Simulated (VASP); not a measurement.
# Nb2Te5 (P6/mmm) in VASP: single point with PBE

Aim: the single point of Nb2Te5 with PBE.

Program: VASP 6.6.1. These are calculated values, not measurements. Logs are shortened: lines on timing, memory, paths and dates and some standing lists are left out, and cuts for length are marked.

## (1) The cell of the first run

It takes space group P6/mmm (No. 191, hexagonal). Conventional cell: a = 5.420 Å, b = 5.420 Å, c = 8.164 Å, α = 90.00°, β = 90.00°, γ = 120.00°. Within 2.8 Å of Nb (site symmetry 6mm) lie 1 Nb at 2.11 Å. Te (site symmetry -6m2) has 8 Te at 3.13 to 4.08 Å within 4.1 Å. Within 4.1 Å of Te (site symmetry -6m2) lie 5 Te at 3.13 to 4.08 Å and 6 Nb at 3.30 Å. Te (site symmetry 6/mmm) has 2 Nb at 3.03 Å and 6 Te at 3.13 Å within 4.0 Å.

The cell was generated, and may not be a known phase.

## (2) Single point, PBE

Input file INCAR:

```
PREC     = Accurate       # precision mode
ENCUT    = 500            # plane-wave cutoff, eV
EDIFF    = 1E-6           # SCF threshold, eV
ISMEAR   = 0              # smearing method
SIGMA    = 0.2            # smearing width, eV
LREAL    = F              # projectors in reciprocal space
LASPH    = T              # aspherical terms in the spheres
NELM     = 120            # most SCF steps
ALGO     = Normal         # electronic algorithm
ISIF     = 2              # what is computed and relaxed
LWAVE    = F              # write WAVECAR
LCHARG   = F              # write CHGCAR
GGA      = PE             # functional
NBANDS   = 37             # bands
GGA_COMPAT= F
```

Input file KPOINTS:

```
regular mesh
0
Gamma
  3 3 2
```

Input file POSCAR:

```
Nb2Te5
1.0
    5.4201763760      0.0000000000      0.0000000000
   -2.7100881880      4.6940104346      0.0000000000
    0.0000000000      0.0000000000      8.1637883400
Nb Te
2 5
Direct
    0.0000000000      0.0000000000      0.6294185438
    0.0000000000      0.0000000000      0.3705814562
    0.3333333333      0.6666666667      0.0000000000
    0.6666666667      0.3333333333      0.0000000000
    0.3333333333      0.6666666667      0.5000000000
    0.6666666667      0.3333333333      0.5000000000
    0.0000000000      0.0000000000      0.0000000000
```

Potentials or basis: VASP PAW PBE potentials, release 64 (Nb_sv, Te).

Command:

```sh
$ cat potpaw_PBE.64/Nb_sv/POTCAR potpaw_PBE.64/Te/POTCAR > POTCAR
$ mpirun -np 1 vasp_std > vasp.out
```

OUTCAR:

```text
PREC = Accurate
   ENCUT = 500
   EDIFF = 1E-6
   ISMEAR = 0
   LREAL = F
   LASPH = T
   NELM = 120
   ISIF = 2
   GGA = PE

 ion  position               nearest neighbor table
   1  0.000  0.000  0.629-   2 2.11   7 3.03   6 3.30   5 3.30   5 3.30   6 3.30   6 3.30   5 3.30

   2  0.000  0.000  0.371-   1 2.11   7 3.03   6 3.30   5 3.30   5 3.30   6 3.30   6 3.30   5 3.30

   3  0.333  0.667  0.000-   4 3.13   7 3.13   4 3.13   7 3.13   7 3.13   4 3.13
   4  0.667  0.333  0.000-   3 3.13   7 3.13   3 3.13   7 3.13   7 3.13   3 3.13
   5  0.333  0.667  0.500-   6 3.13   6 3.13   6 3.13   1 3.30   2 3.30   2 3.30   1 3.30   2 3.30
                             1 3.30
   6  0.667  0.333  0.500-   5 3.13   5 3.13   5 3.13   1 3.30   2 3.30   1 3.30   2 3.30   1 3.30
                             2 3.30
   7  0.000  0.000  0.000-   1 3.03   2 3.03   3 3.13   4 3.13   3 3.13   4 3.13   4 3.13   3 3.13

  LATTYP: Found a hexagonal cell.
 ALAT       =     5.4201763760
 C/A-ratio  =     1.5061849973

  Lattice vectors:

 A1 = (   5.4201763760,   0.0000000000,   0.0000000000)
 A2 = (  -2.7100881880,   4.6940104346,   0.0000000000)
 A3 = (   0.0000000000,   0.0000000000,   8.1637883400)

Analysis of symmetry for initial positions (statically):
=====================================================================
 Subroutine PRICEL returns:
 Original cell was already a primitive cell.

 Routine SETGRP: Setting up the symmetry group for a
 hexagonal supercell.

 Subroutine GETGRP returns: Found 24 space group operations
 (whereof 24 operations were pure point group operations)
 out of a pool of 24 trial point group operations.

The static configuration has the point symmetry D_6h.

Analysis of symmetry for dynamics (positions and initial velocities):
=====================================================================
 Subroutine PRICEL returns:
 Original cell was already a primitive cell.

 Routine SETGRP: Setting up the symmetry group for a
 hexagonal supercell.

 Subroutine GETGRP returns: Found 24 space group operations
 (whereof 24 operations were pure point group operations)
 out of a pool of 24 trial point group operations.

The dynamic configuration has the point symmetry D_6h.

 Subroutine INISYM returns: Found 24 space group operations
 (whereof 24 operations are pure point group operations),
 and found     1 'primitive' translations

----------------------------------------------------------------------------------------

                                     Primitive cell

  volume of cell :     207.7061

  direct lattice vectors                    reciprocal lattice vectors
     5.420176376  0.000000000  0.000000000     0.184495841  0.106518724  0.000000000
    -2.710088188  4.694010435  0.000000000     0.000000000  0.213037447  0.000000000
     0.000000000  0.000000000  8.163788340     0.000000000  0.000000000  0.122492152

  length of vectors
     5.420176376  5.420176376  8.163788340     0.213037447  0.213037447  0.122492152

  position of ions in fractional coordinates (direct lattice)
     0.000000000  0.000000000  0.629418544
     0.000000000  0.000000000  0.370581456
     0.333333333  0.666666667  0.000000000
     0.666666667  0.333333333  0.000000000
     0.333333333  0.666666667  0.500000000
     0.666666667  0.333333333  0.500000000
     0.000000000  0.000000000  0.000000000

  ion indices of the primitive-cell ions
   primitive index   ion index
                 1           1
                 2           2
                 3           3
                 4           4
                 5           5
                 6           6
                 7           7

----------------------------------------------------------------------------------------

 KPOINTS: regular mesh

Automatic generation of k-mesh.
 Grid dimensions read from file:
 generate k-points for:    3    3    2

 Generating k-lattice:

  Cartesian coordinates                     Fractional coordinates (reciprocal lattice)
     0.061498614  0.035506241  0.000000000     0.333333333 -0.000000000  0.000000000
     0.000000000  0.071012482  0.000000000     0.000000000  0.333333333  0.000000000
     0.000000000  0.000000000  0.061246076     0.000000000  0.000000000  0.500000000

  Length of vectors
     0.071012482  0.071012482  0.061246076

  Shift w.r.t. Gamma in fractional coordinates (k-lattice)
     0.000000000  0.000000000  0.000000000

 Subroutine IBZKPT returns following result:
 ===========================================

 Found      6 irreducible k-points:

 Following reciprocal coordinates:
            Coordinates               Weight
  0.000000  0.000000  0.000000      1.000000
  0.333333  0.000000  0.000000      6.000000
  0.333333  0.333333  0.000000      2.000000
  0.000000  0.000000  0.500000      1.000000
  0.333333  0.000000  0.500000      6.000000
  0.333333  0.333333  0.500000      2.000000
   k-points           NKPTS =      6   k-points in BZ     NKDIM =      6   number of bands    NBANDS=     37
   number of dos      NEDOS =    301   number of ions     NIONS =      7
   total plane-waves  NPLWV =  96000
   dimension x,y,z NGX =    40 NGY =   40 NGZ =   60
   dimension x,y,z NGXF=    80 NGYF=   80 NGZF=  120
   ions per type =               2   5
   NGX,Y,Z   is equivalent  to a cutoff of  12.27, 12.27, 12.22 a.u.
   NGXF,Y,Z  is equivalent  to a cutoff of  24.54, 24.54, 24.44 a.u.
 SYSTEM =  unknown system
   PREC   = accura    normal or accurate (medium, high low for compatibility)
   ISTART =      0    job   : 0-new  1-cont  2-samecut
   ICHARG =      2    charge: 1-file 2-atom 10-const
   ISPIN  =      1    spin polarized calculation?
   LNONCOLLINEAR =      F non collinear calculations
   LSORBIT =      F    spin-orbit coupling
   LASPH  =      T    aspherical Exc in radial PAW
   ENCUT  =  500.0 eV  36.75 Ry    6.06 a.u.   9.88  9.88 14.88*2*pi/ulx,y,z
   NELM   =    120;   NELMIN=  2; NELMDL= -5     # of ELM steps
   EDIFF  = 0.1E-05   stopping-criterion for ELM
   LREAL  =      F    real-space projection
   EDIFFG = 0.1E-04   stopping-criterion for IOM
   NSW    =      0    number of steps for IOM
   IBRION =     -1    ionic relax: 0-MD 1-quasi-New 2-CG
   NFREE  =      0    steps in history (QN), initial steepest desc. (CG)
   ISIF   =      2    stress and relaxation
   ISYM   =      2    0-nonsym 1-usesym 2-fastsym
   POTIM  = 0.5000    time-step for ionic-motion
   TEBEG  =    0.0;   TEEND  =   0.0 temperature during run
   PSTRESS=    0.0 pullay stress
   NELECT =      56.0000    total number of electrons
   NUPDOWN=      -1.0000    fix difference up-down
   EMIN   =  10.00;   EMAX   =-10.00  energy-range for DOS
   EFERMI =   0.00;   METHOD = LEGACY
   ISMEAR =     0;   SIGMA  =   0.20  broadening in eV -4-tet -1-fermi 0-gaus
   EFERMI_NEDOS =   21; number of points for ismear=-14 and -15
   IALGO  =     38    algorithm
   IMIX   =      4    mixing-type and parameters
     AMIX     =   0.40;   BMIX     =  1.00
     AMIX_MAG =   1.60;   BMIX_MAG =  1.00
  volume/ion in A,a.u.               =      29.67       200.24
  Fermi-wavevector in a.u.,A,eV,Ry     =   1.057599  1.998573 15.218334  1.118516
  Thomas-Fermi vector in A             =   2.192878
   LORBIT       =      0    0 simple, 1 ext, 2 COOP (PROOUT), +10 PAW based schemes
   GGA     = PE    functional components
   LHFCALC =     F    Hartree Fock is set to
   AEXX    =    0.0000 exact exchange contribution
   IVDW    =     0    specifies the selected vdW correction
   LEPSILON=     F    determine dielectric tensor
   LRPA    =     F    only Hartree local field effects (RPA)
 non-spin polarized calculation
 Gauss-broadening in eV      SIGMA  =   0.20
  energy-cutoff  :      500.00
  volume of cell :      207.71
 maximum number of plane-waves:      5286
 NGX is ok and might be reduce to    40

 number of electron      56.0000004 magnetization

 Free energy of the ion-electron system (eV)
  ---------------------------------------------------
  ext. energy  EPLUGINS =         0.00000000
  ---------------------------------------------------
  free energy    TOTEN  =       -32.43038239 eV

  energy without entropy =      -32.32237962  energy(sigma->0) =      -32.37638100

 E-fermi :   7.2394     XC(G=0):  -9.6551

 val. band max:        7.1377987998   @ k =   0.0000   0.0000   0.5000
 cond. band min:       7.3811113451   @ k =   0.3333   0.3333   0.0000
 fundamental gap:      0.2433125454
 Fermi energy:         7.2393991666

 k-point     1 :       0.0000    0.0000    0.0000
  band No.  band energies     occupation
      1     -48.6655      2.00000
      2     -47.7172      2.00000
      3     -26.0885      2.00000
      4     -24.7197      2.00000
      5     -24.7197      2.00000
      6     -24.0706      2.00000
[... 29 lines left out ...]
     36       8.9834      0.00000
     37      10.4853      0.00000

 k-point     2 :       0.3333    0.0000    0.0000
  band No.  band energies     occupation
      1     -48.6654      2.00000
      2     -47.7172      2.00000
      3     -26.0884      2.00000
      4     -24.7215      2.00000
      5     -24.7201      2.00000
      6     -24.0712      2.00000
[... 29 lines left out ...]
     36       9.4945      0.00000
     37       9.7966      0.00000

 k-point     3 :       0.3333    0.3333    0.0000
  band No.  band energies     occupation
      1     -48.6654      2.00000
      2     -47.7172      2.00000
      3     -26.0883      2.00000
      4     -24.7213      2.00000
      5     -24.7213      2.00000
      6     -24.0711      2.00000
[... 29 lines left out ...]
     36       9.1224      0.00000
     37       9.3350      0.00000

 k-point     4 :       0.0000    0.0000    0.5000
  band No.  band energies     occupation
      1     -48.6655      2.00000
      2     -47.7172      2.00000
      3     -26.0886      2.00000
      4     -24.7197      2.00000
      5     -24.7197      2.00000
      6     -24.0706      2.00000
[... 29 lines left out ...]
     36       9.8270      0.00000
     37      10.5673      0.00000

 k-point     5 :       0.3333    0.0000    0.5000
  band No.  band energies     occupation
      1     -48.6654      2.00000
      2     -47.7172      2.00000
      3     -26.0885      2.00000
      4     -24.7214      2.00000
      5     -24.7201      2.00000
      6     -24.0712      2.00000
[... 29 lines left out ...]
     36       9.4260      0.00000
     37       9.9710      0.00000

 k-point     6 :       0.3333    0.3333    0.5000
  band No.  band energies     occupation
      1     -48.6654      2.00000
      2     -47.7172      2.00000
      3     -26.0884      2.00000
      4     -24.7213      2.00000
      5     -24.7213      2.00000
      6     -24.0711      2.00000
[... 29 lines left out ...]
     36       9.2984      0.00000
     37       9.4113      0.00000

------------------------ aborting loop because EDIFF is reached ----------------------------------------

  FORCE on cell =-STRESS in cart. coord.  units (eV):
  Direction    XX          YY          ZZ          XY          YZ          ZX
  --------------------------------------------------------------------------------------
  -------------------------------------------------------------------------------------
  Total       -0.0557387     -0.0557387      0.1773114      0.0000000      0.0000000     -0.0000000
  in kB       -0.4299502     -0.4299502      1.3677223      0.0000000      0.0000000     -0.0000000
  external PRESSURE =       0.1692740 kB  Pullay stress =       0.0000000 kB

 VOLUME and BASIS-vectors are now :
 -----------------------------------------------------------------------------
  energy-cutoff  :      500.00
  volume of cell :      207.71
      direct lattice vectors                 reciprocal lattice vectors
     5.420176376  0.000000000  0.000000000     0.184495841  0.106518724  0.000000000
    -2.710088188  4.694010435  0.000000000     0.000000000  0.213037447  0.000000000
     0.000000000  0.000000000  8.163788340     0.000000000  0.000000000  0.122492152

 POSITION                                       TOTAL-FORCE (eV/Angst)
 -----------------------------------------------------------------------------------
      0.00000      0.00000      5.13844         0.000000     -0.000000      0.056303
      0.00000      0.00000      3.02535         0.000000      0.000000     -0.056303
     -0.00000      3.12934      0.00000        -0.000000      0.000000     -0.000000
      2.71009      1.56467      0.00000         0.000000      0.000000     -0.000000
     -0.00000      3.12934      4.08189         0.000000      0.000000     -0.000000
      2.71009      1.56467      4.08189        -0.000000     -0.000000     -0.000000
      0.00000      0.00000      0.00000        -0.000000      0.000000     -0.000000
 -----------------------------------------------------------------------------------
    total drift:                                0.000000     -0.000000      0.000000

  FREE ENERGIE OF THE ION-ELECTRON SYSTEM (eV)
  ---------------------------------------------------
  free  energy   TOTEN  =       -32.4303823888 eV

  energy  without entropy=      -32.3223796195  energy(sigma->0) =      -32.37638100
```

Run time: 74 s. Hardware: 1 thread of AMD EPYC (Zen 3), shared host; peak memory 0.27 GiB.

Results:

| Item | Value |
| --- | --- |
| Free energy | -32.4304 eV |
| Pressure | 0.0 GPa |
| Largest force | 0.056 eV/Å |
| Band gap on the k mesh | zero (bands 28 and 29 overlap by 0.35 eV) |

Forces in eV/Å, atoms in the order of the input:
```
Nb   0.000  0.000  0.056
Nb   0.000  0.000 -0.056
Te   0.000  0.000  0.000
Te   0.000  0.000  0.000
Te   0.000  0.000  0.000
Te   0.000  0.000  0.000
Te   0.000  0.000  0.000
```

Caveat: the k points lie up to 0.45 Å⁻¹ apart; spin-orbit coupling is left out, which moves the levels of the heavy elements.

The gap in the log of VASP goes by the Fermi energy; the results here count the filled bands.